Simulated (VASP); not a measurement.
# Fe (P6_3/mmc) in VASP: relaxation of cell and atoms with r2SCAN

Aim: the relaxation of cell and atoms of Fe with r2SCAN.

All numbers are computed with VASP 6.6.1; they aren't measurements. Logs are shortened: lines on timing, memory, paths and dates and some standing lists are left out, and cuts for length are marked.

## 1. The cell of the first run

Symmetry: P6_3/mmc, No. 194, hexagonal system. The conventional cell has a = 3.221 Å, b = 3.221 Å, c = 5.315 Å, α = 90.00°, β = 90.00°, γ = 120.00°. Fe (site symmetry 3m) has 4 Fe at 1.97 to 1.99 Å within 2.6 Å.

This isn't the form of Fe at room conditions, which is bcc.

## 2. Relaxation of cell and atoms, r2SCAN

Contents of POSCAR:

```
Fe
1.0
    3.2209691390      0.0000000000      0.0000000000
   -1.6104845695      2.7894410992      0.0000000000
    0.0000000000      0.0000000000      5.3145990793
Fe
4
Direct
    0.3333333333      0.6666666667      0.4375000000
    0.6666666667      0.3333333333      0.9375000000
    0.6666666667      0.3333333333      0.5625000000
    0.3333333333      0.6666666667      0.0625000000
```

Contents of INCAR.step1:

```
ALGO     = Normal         # electronic algorithm
EDIFF    = 1E-5           # SCF threshold, eV
EDIFFG   = -0.005         # ionic threshold
ENCUT    = 760            # plane-wave cutoff, eV
GGA      = PE             # functional
GGA_COMPAT= F            
IBRION   = 2              # ionic algorithm
ISIF     = 3              # what is computed and relaxed
ISMEAR   = 0              # smearing method
LASPH    = T              # aspherical terms in the spheres
LCHARG   = F              # write CHGCAR
LREAL    = F              # projectors in reciprocal space
LWAVE    = T              # write WAVECAR
NELM     = 120            # most SCF steps
NELMIN   = 4            
NSW      = 100            # ionic steps
PREC     = Accurate       # precision mode
SIGMA    = 0.1            # smearing width, eV
```

Contents of INCAR.step2:

```
ALGO     = Normal         # electronic algorithm
EDIFF    = 1E-7           # SCF threshold, eV
EDIFFG   = -0.04          # ionic threshold
ENCUT    = 760            # plane-wave cutoff, eV
GGA_COMPAT= F            
IBRION   = 2              # ionic algorithm
ISIF     = 3              # what is computed and relaxed
ISMEAR   = 0              # smearing method
ISTART   = 1            
LASPH    = T              # aspherical terms in the spheres
LCHARG   = F              # write CHGCAR
LMIXTAU  = T            
LREAL    = F              # projectors in reciprocal space
LWAVE    = F              # write WAVECAR
METAGGA  = R2SCAN         # meta-GGA
NELM     = 120            # most SCF steps
NELMIN   = 4            
NSW      = 90             # ionic steps
PREC     = Accurate       # precision mode
SIGMA    = 0.1            # smearing width, eV
```

Contents of KPOINTS:

```
k-points
0
Gamma
  6 6 4
```

Potentials or basis: VASP PAW PBE potentials, release 64 (Fe_sv).

Command:

```bash
cat potpaw_PBE.64/Fe_sv/POTCAR > POTCAR
cp INCAR.step1 INCAR
mpirun -np 1 vasp_std > vasp.out
cp INCAR.step2 INCAR
mpirun -np 1 vasp_std > vasp.out
```

OUTCAR:

```text
EDIFF = 1E-7
   EDIFFG = -0.04
   ENCUT = 760
   IBRION = 2
   ISIF = 3
   ISMEAR = 0
   ISTART = 1
   LASPH = T
   LREAL = F
   METAGGA = R2SCAN
   NELM = 120
   NELMIN = 4
   NSW = 90
   PREC = Accurate

 ion  position               nearest neighbor table
   1  0.333  0.667  0.438-   3 1.97   3 1.97   3 1.97   4 1.99
   2  0.667  0.333  0.938-   4 1.97   4 1.97   4 1.97   3 1.99
   3  0.667  0.333  0.562-   1 1.97   1 1.97   1 1.97   2 1.99
   4  0.333  0.667  0.062-   2 1.97   2 1.97   2 1.97   1 1.99

  LATTYP: Found a hexagonal cell.
 ALAT       =     3.2209691390
 C/A-ratio  =     1.6500000000

  Lattice vectors:

 A1 = (   3.2209691390,   0.0000000000,   0.0000000000)
 A2 = (  -1.6104845695,   2.7894410992,   0.0000000000)
 A3 = (   0.0000000000,   0.0000000000,   5.3145990793)

Analysis of symmetry for initial positions (statically):
=====================================================================
 Subroutine PRICEL returns:
 Original cell was already a primitive cell.

 Routine SETGRP: Setting up the symmetry group for a
 hexagonal supercell.

 Subroutine GETGRP returns: Found 24 space group operations
 (whereof 12 operations were pure point group operations)
 out of a pool of 24 trial point group operations.

The static configuration has the point symmetry D_3d.
 The point group associated with its full space group is D_6h.

Analysis of symmetry for dynamics (positions and initial velocities):
=====================================================================
 Subroutine PRICEL returns:
 Original cell was already a primitive cell.

 Routine SETGRP: Setting up the symmetry group for a
 hexagonal supercell.

 Subroutine GETGRP returns: Found 24 space group operations
 (whereof 12 operations were pure point group operations)
 out of a pool of 24 trial point group operations.

The dynamic configuration has the point symmetry D_3d.
 The point group associated with its full space group is D_6h.

 Subroutine INISYM returns: Found 24 space group operations
 (whereof 12 operations are pure point group operations),
 and found     1 'primitive' translations

----------------------------------------------------------------------------------------

                                     Primitive cell

  volume of cell :      47.7501

  direct lattice vectors                    reciprocal lattice vectors
     3.220969139  0.000000000  0.000000000     0.310465564  0.179247377  0.000000000
    -1.610484570  2.789441099  0.000000000     0.000000000  0.358494754  0.000000000
     0.000000000  0.000000000  5.314599079     0.000000000  0.000000000  0.188160948

  length of vectors
     3.220969139  3.220969139  5.314599079     0.358494754  0.358494754  0.188160948

  position of ions in fractional coordinates (direct lattice)
     0.333333333  0.666666667  0.437500000
     0.666666667  0.333333333  0.937500000
     0.666666667  0.333333333  0.562500000
     0.333333333  0.666666667  0.062500000

  ion indices of the primitive-cell ions
   primitive index   ion index
                 1           1
                 2           2
                 3           3
                 4           4

----------------------------------------------------------------------------------------

 KPOINTS: k-points

Automatic generation of k-mesh.
 Grid dimensions read from file:
 generate k-points for:    6    6    4

 Generating k-lattice:

  Cartesian coordinates                     Fractional coordinates (reciprocal lattice)
     0.051744261  0.029874563  0.000000000     0.166666667  0.000000000  0.000000000
     0.000000000  0.059749126  0.000000000     0.000000000  0.166666667  0.000000000
     0.000000000  0.000000000  0.047040237     0.000000000  0.000000000  0.250000000

  Length of vectors
     0.059749126  0.059749126  0.047040237

  Shift w.r.t. Gamma in fractional coordinates (k-lattice)
     0.000000000  0.000000000  0.000000000

 Subroutine IBZKPT returns following result:
 ===========================================

 Found     21 irreducible k-points:

 Following reciprocal coordinates:
            Coordinates               Weight
  0.000000  0.000000  0.000000      1.000000
  0.166667  0.000000  0.000000      6.000000
  0.333333  0.000000  0.000000      6.000000
  0.500000 -0.000000  0.000000      3.000000
  0.166667  0.166667  0.000000      6.000000
  0.333333  0.166667  0.000000     12.000000
[... 13 lines left out ...]
  0.333333  0.166667  0.500000     12.000000
  0.333333  0.333333  0.500000      2.000000
   k-points           NKPTS =     21   k-points in BZ     NKDIM =     21   number of bands    NBANDS=     38
   number of dos      NEDOS =    301   number of ions     NIONS =      4
   total plane-waves  NPLWV =  43200
   dimension x,y,z NGX =    30 NGY =   30 NGZ =   48
   dimension x,y,z NGXF=    60 NGYF=   60 NGZF=   96
   ions per type =               4
   NGX,Y,Z   is equivalent  to a cutoff of  15.48, 15.48, 15.01 a.u.
   NGXF,Y,Z  is equivalent  to a cutoff of  30.97, 30.97, 30.03 a.u.
 SYSTEM =  unknown system
   PREC   = accura    normal or accurate (medium, high low for compatibility)
   ISTART =      1    job   : 0-new  1-cont  2-samecut
   ICHARG =      0    charge: 1-file 2-atom 10-const
   ISPIN  =      1    spin polarized calculation?
   LNONCOLLINEAR =      F non collinear calculations
   LSORBIT =      F    spin-orbit coupling
   LASPH  =      T    aspherical Exc in radial PAW
   ENCUT  =  760.0 eV  55.86 Ry    7.47 a.u.   7.24  7.24 11.95*2*pi/ulx,y,z
   NELM   =    120;   NELMIN=  4; NELMDL=  0     # of ELM steps
   EDIFF  = 0.1E-06   stopping-criterion for ELM
   LREAL  =      F    real-space projection
   EDIFFG = -.4E-01   stopping-criterion for IOM
   NSW    =     90    number of steps for IOM
   IBRION =      2    ionic relax: 0-MD 1-quasi-New 2-CG
   NFREE  =      1    steps in history (QN), initial steepest desc. (CG)
   ISIF   =      3    stress and relaxation
   ISYM   =      2    0-nonsym 1-usesym 2-fastsym
   POTIM  = 0.5000    time-step for ionic-motion
   TEBEG  =    0.0;   TEEND  =   0.0 temperature during run
   PSTRESS=    0.0 pullay stress
   NELECT =      64.0000    total number of electrons
   NUPDOWN=      -1.0000    fix difference up-down
   EMIN   =  10.00;   EMAX   =-10.00  energy-range for DOS
   EFERMI =   0.00;   METHOD = LEGACY
   ISMEAR =     0;   SIGMA  =   0.10  broadening in eV -4-tet -1-fermi 0-gaus
   EFERMI_NEDOS =   21; number of points for ismear=-14 and -15
   IALGO  =     38    algorithm
   IMIX   =      4    mixing-type and parameters
     AMIX     =   0.40;   BMIX     =  1.00
     AMIX_MAG =   1.60;   BMIX_MAG =  1.00
  volume/ion in A,a.u.               =      11.94        80.56
  Fermi-wavevector in a.u.,A,eV,Ry     =   1.804998  3.410952 44.328025  3.258018
  Thomas-Fermi vector in A             =   2.864787
   LORBIT       =      0    0 simple, 1 ext, 2 COOP (PROOUT), +10 PAW based schemes
   METAGGA = R2SCAN    functional components
   LHFCALC =     F    Hartree Fock is set to
   AEXX    =    0.0000 exact exchange contribution
   IVDW    =     0    specifies the selected vdW correction
   LEPSILON=     F    determine dielectric tensor
   LRPA    =     F    only Hartree local field effects (RPA)
 conjugate gradient relaxation of ions
 non-spin polarized calculation
 Gauss-broadening in eV      SIGMA  =   0.10
  energy-cutoff  :      760.00
  volume of cell :       47.75
 maximum number of plane-waves:      2291
 NGX is ok and might be reduce to    30
   NGX = 15   NGY = 15   NGZ = 23

--------------------------------------- Ionic step        1  -------------------------------------------

 number of electron      64.0000038 magnetization

 Free energy of the ion-electron system (eV)
  ---------------------------------------------------
  ext. energy  EPLUGINS =         0.00000000
  ---------------------------------------------------
  free energy    TOTEN  =       -49.57535151 eV

  energy without entropy =      -49.55953456  energy(sigma->0) =      -49.56744304

 E-fermi :  11.2534     XC(G=0): -14.0834

 val. band max:       11.1939293919   @ k =   0.3333   0.0000   0.0000
 cond. band min:      11.3020581851   @ k =   0.1667   0.0000   0.2500
 fundamental gap:      0.1081287932
 Fermi energy:        11.2534173784

 k-point     1 :       0.0000    0.0000    0.0000
  band No.  band energies     occupation
      1     -79.5616      2.00000
      2     -79.3801      2.00000
      3     -78.9590      2.00000
      4     -78.7716      2.00000
      5     -44.6198      2.00000
      6     -44.6198      2.00000
[... 957 lines left out ...]
  FREE ENERGIE OF THE ION-ELECTRON SYSTEM (eV)
  ---------------------------------------------------
  free  energy   TOTEN  =       -50.3224776811 eV

  energy  without entropy=      -50.3016681637  energy(sigma->0) =      -50.31207292

[... ionic steps 4 to 34 ...]

--------------------------------------- Ionic step       35  -------------------------------------------

 number of electron      64.0000064 magnetization

------------------------ aborting loop because EDIFF is reached ----------------------------------------

  FORCE on cell =-STRESS in cart. coord.  units (eV):
  Direction    XX          YY          ZZ          XY          YZ          ZX
  --------------------------------------------------------------------------------------
  -------------------------------------------------------------------------------------
  Total       -0.0288750     -0.0288750      0.0721462     -0.0000000      0.0000000      0.0000000
  in kB       -0.8623855     -0.8623855      2.1547335     -0.0000000      0.0000000      0.0000000
  external PRESSURE =       0.1433208 kB  Pullay stress =       0.0000000 kB
[... 61 lines left out ...]
  energy  without entropy=      -50.5759165770  energy(sigma->0) =      -50.58745644

--------------------------------------- Ionic step       37  -------------------------------------------

 number of electron      64.0000060 magnetization

 Free energy of the ion-electron system (eV)
  ---------------------------------------------------
  ext. energy  EPLUGINS =         0.00000000
  ---------------------------------------------------
  free energy    TOTEN  =       -50.59942381 eV

  energy without entropy =      -50.57616336  energy(sigma->0) =      -50.58779359

 E-fermi :   9.5936     XC(G=0): -13.3358

 val. band max:        9.5761407960   @ k =   0.3333   0.0000   0.2500
 cond. band min:       9.6244904010   @ k =   0.3333   0.0000   0.2500
 fundamental gap:      0.0483496050
 Fermi energy:         9.5936136611

 k-point     1 :       0.0000    0.0000    0.0000
  band No.  band energies     occupation
      1     -81.0616      2.00000
      2     -80.9256      2.00000
      3     -80.7288      2.00000
      4     -80.5956      2.00000
      5     -46.0953      2.00000
      6     -46.0461      2.00000
[... 881 lines left out ...]
  FREE ENERGIE OF THE ION-ELECTRON SYSTEM (eV)
  ---------------------------------------------------
  free  energy   TOTEN  =       -50.5994238087 eV

  energy  without entropy=      -50.5761633621  energy(sigma->0) =      -50.58779359

 reached required accuracy - stopping structural energy minimisation
```

Wall time 72 min (1 thread of Intel Xeon 6975P-C (Granite Rapids), shared host); peak memory 0.24 GiB.

Results:

| Property | Result |
| --- | --- |
| Free energy | -50.5994 eV |
| Relaxed volume | 13.42 Å³/atom |
| Relaxed cell | a = 3.571 Å, b = 3.571 Å, c = 4.860 Å, α = 90.00°, β = 90.00°, γ = 120.00° |
| Space group after relaxing (to 0.1 Å) | P6_3/mmc (No. 194) |
| Energy gained by relaxing | 256.0 meV/atom |
| Ionic steps | 37 |
| Pressure after relaxing | -0.4 GPa |
| Largest force after relaxing | 0.015 eV/Å |
| Band gap on the k mesh | zero (bands 32 and 33 overlap by 1.23 eV) |

Forces on the atoms (eV/Å):
```
Fe   0.000  0.000 -0.015
Fe   0.000  0.000 -0.015
Fe   0.000  0.000  0.015
Fe   0.000  0.000  0.015
```

Step by step:
```tsv
step	energy change (eV)	largest force (eV/Å)	pressure (GPa)	volume (Å³)
1	0.0000	0.1030	36.30	47.75
2	0.5925	0.1485	-25.71	68.99
3	-0.7471	0.1221	-1.49	55.68
4	-0.7492	0.1230	-0.25	55.30
5	-0.7492	0.1233	0.27	55.14
6	-0.7500	0.0398	0.28	55.15
7	-0.7502	0.0074	0.27	55.15
8	-0.7506	0.0122	-0.27	55.30
9	-0.7506	0.0143	-0.47	55.37
10	-0.7509	0.0201	-0.53	55.38
11	-0.7519	0.0356	-0.63	55.40
12	-0.7544	0.0636	-0.82	55.45
13	-0.7628	0.1336	-1.20	55.53
14	-0.7997	0.3091	-2.14	55.67
15	-0.8916	0.6209	-3.68	55.85
16	-0.8094	1.2903	-4.57	55.73
17	-0.9033	0.8424	-4.15	55.88
18	-0.9034	0.8429	-4.16	55.88
19	-0.9035	0.8442	-4.18	55.88
20	-0.9038	0.8474	-4.23	55.89
21	-0.9041	0.8538	-4.31	55.90
22	-0.9043	0.8675	-4.47	55.92
23	-0.9048	0.8652	-4.51	55.91
24	-0.9063	0.8608	-4.44	55.90
25	-0.9092	0.8507	-4.39	55.86
26	-0.9150	0.8292	-4.31	55.80
27	-0.9261	0.7875	-4.13	55.68
28	-0.9463	0.7040	-3.75	55.42
29	-0.9788	0.5454	-2.94	54.92
30	-1.0086	0.1689	-1.06	53.90
31	-1.0126	0.1538	-0.93	53.86
32	-1.0208	0.1229	-0.44	53.75
33	-1.0191	0.0653	0.69	53.50
34	-1.0231	0.1036	-0.01	53.65
35	-1.0231	0.1025	0.01	53.65
36	-1.0236	0.0704	-0.11	53.65
37	-1.0241	0.0153	-0.43	53.68
```

Final structure:
```
CELL_PARAMETERS angstrom
3.57123 0.00000 0.00000
-1.78562 3.09278 0.00000
0.00000 0.00000 4.86001
ATOMIC_POSITIONS crystal
Fe 0.33333 0.66667 0.46200
Fe 0.66667 0.33333 0.96200
Fe 0.66667 0.33333 0.53800
Fe 0.33333 0.66667 0.03800
```

Caveat: the k points lie up to 0.34 Å⁻¹ apart in the final cell, too coarse for converged energies and pressures of a metal; the PAW data sets were made with another functional, which shifts forces and pressure a little; the run has no spin polarisation. Spin polarisation is off, so any magnetic state and its effect on volume and gap are missing.

The gap in the log of VASP goes by the Fermi energy; the results here count the filled bands.